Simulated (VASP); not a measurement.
Input of a VASP 6.6.1 run:

INCAR

```
ALGO = Normal ; EDIFF = 1E-6
ENCUT = 400 ; GGA = PS
GGA_COMPAT = False ; ISIF = 2
ISMEAR = -1 ; LASPH = True
LCHARG = False ; LREAL = False
LWAVE = False ; NBANDS = 58
NELM = 120 ; PREC = Accurate
SIGMA = 0.05
```

File KPOINTS:

```
k-points
0
Gamma
  2 2 3
```

File POSCAR:

```
MoPd
1.0
    2.7753400000      1.6023432961      9.2895400000
   -2.7753400000      1.6023432961      9.2895400000
    0.0000000000     -1.6023432961      4.6447700000
Mo Pd
4 4
Direct
    0.0047533583     -0.0026284400      0.0053682931
    0.0061483895      0.4982434120     -0.0029133446
    0.4919507760      0.0029638411      0.0155398153
    0.4935686226      0.5033270666      0.0016008583
    0.2638996415      0.2434199885      0.4816447325
    0.2453406485      0.7462594548      0.5102687919
    0.7522306718      0.2562528816      0.4807096350
    0.7417557686      0.7523494256      0.5097087768
```

Potentials or basis: VASP PAW PBE potentials, release 64 (Mo_sv, Pd).

The run is started by

```bash
$ cat potpaw_PBE.64/Mo_sv/POTCAR potpaw_PBE.64/Pd/POTCAR > POTCAR
$ mpirun -np 1 vasp_std > vasp.out
```

(1) Predict the largest force.

(2) Predict the pressure.

Answers

(1) 0.646 eV/Å.

(2) -8.9 GPa.

Caveat: the k points lie up to 0.66 Å⁻¹ apart; the PAW data sets were made with another functional, which shifts forces and pressure a little.

The PBEsol single point behind this (8 atoms in its input) needed 80 s of wall time on one MPI rank of Intel Xeon 6975P-C (Granite Rapids). The host was shared, so the time is rough.
